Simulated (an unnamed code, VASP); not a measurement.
**BC2: VASP beside the unnamed code**

File INCAR:

```
PREC     = Accurate       # precision mode
ENCUT    = 600            # plane-wave cutoff, eV
EDIFF    = 1E-7           # SCF threshold, eV
ISMEAR   = 0              # smearing method
SIGMA    = 0.1            # smearing width, eV
LREAL    = F              # projectors in reciprocal space
LASPH    = T              # aspherical terms in the spheres
NELM     = 100            # most SCF steps
ALGO     = Normal         # electronic algorithm
ISIF     = 3              # what is computed and relaxed
LWAVE    = F              # write WAVECAR
LCHARG   = F              # write CHGCAR
GGA      = PE             # functional
IBRION   = 2              # ionic algorithm
NSW      = 90             # ionic steps
EDIFFG   = -0.04          # ionic threshold
```

Contents of KPOINTS:

```
Automatic mesh
0
Gamma
  6 6 6
```

The input POSCAR:

```
BC2
1.0
    2.9977642700      0.0000000000      0.0000000000
    0.0000000000      2.9977642700      0.0000000000
    0.0000000000      0.0000000000      3.2680188000
B C
2 4
Direct
    0.5000000000      0.5000000000      0.7500000000
    0.5000000000      0.5000000000      0.2500000000
    0.5000000000      0.0000000000      0.7072967400
    0.0000000000      0.5000000000      0.7927032600
    0.0000000000      0.5000000000      0.2072967400
    0.5000000000      0.0000000000      0.2927032600
```

Input for the unnamed code:

```yaml
crystal:
  lattice:
    - [2.99776427, 0.0, 0.0]
    - [0.0, 2.99776427, 0.0]
    - [0.0, 0.0, 3.2680188]
  atoms:
    - { symbol: B, position: [0.5, 0.5, 0.75] }
    - { symbol: B, position: [0.5, 0.5, 0.25] }
    - { symbol: C, position: [0.5, 0.0, 0.70729674] }
    - { symbol: C, position: [0.0, 0.5, 0.79270326] }
    - { symbol: C, position: [0.0, 0.5, 0.20729674] }
    - { symbol: C, position: [0.5, 0.0, 0.29270326] }
basis:
  ecutwfc: 420
kpoints:
  mp_grid: { grid: [6, 6, 6] }
hamiltonian:
  xc: pbe
scf:
  occupations: { method: gaussian, width: 0.1 }
  lower_state_search: "off"
output:
  forces: true
  stress: true
  eigenvalues: true
relax:
  adjacent_minimum: "off"
  f_tol: 0.04
  max_steps: 70
  cell: { stress_tol: 0.4 }
```

Alike in both runs: task relaxation of cell and atoms; functional PBE; k mesh 6 × 6 × 6; occupations gaussian, width 0.1 eV; no spin polarisation.

|  | VASP | unnamed code |
| --- | --- | --- |
| version | VASP 6.6.1 | unnamed code |
| potentials or method | VASP PAW PBE potentials, release 64 (B, C), cutoff 600 eV | scalar-relativistic, plane waves, PAW |
| valence electrons in the cell | 22 | 22 |

The unnamed code gave:

- gap on the k mesh at the Fermi level, each at its own relaxed structure (eV): none
- relaxed volume (Å³/atom): 7.76
- relaxed cell length with the largest relative difference (Å): 6.482

Question: Which values does VASP return?

Answer: gap on the k mesh at the Fermi level, each at its own relaxed structure (eV): none; relaxed volume (Å³/atom): 7.59; relaxed cell length with the largest relative difference (Å): 5.773.

A gap of «none» marks a metal or a gap that the smearing closes. One of these differences is far larger than is usual between the two programs; its cause wasn't traced.

Noted on VASP's run: the volume moved by over 15 %.

Run times:

|  | VASP | unnamed code |
| --- | --- | --- |
| wall time | not given | 49 s |
| run on | 1 core | 1 thread |
| processor | AMD EPYC 7R13 | Intel Xeon Platinum 8375C (Ice Lake) |
| launch command | `mpirun -np 1 vasp_std > vasp.out` | `dft run input.yaml --threads 1 --pin off --max-ram 2048MiB --backend cpu --events-out ev --progress --plain --runs-dir out` |

Each time is that of a single run on a host shared with other jobs, which can slow it. The unnamed code's time covers its whole relaxation, of 31 steps. The unnamed code was a development build. These times show the scale of the cost.
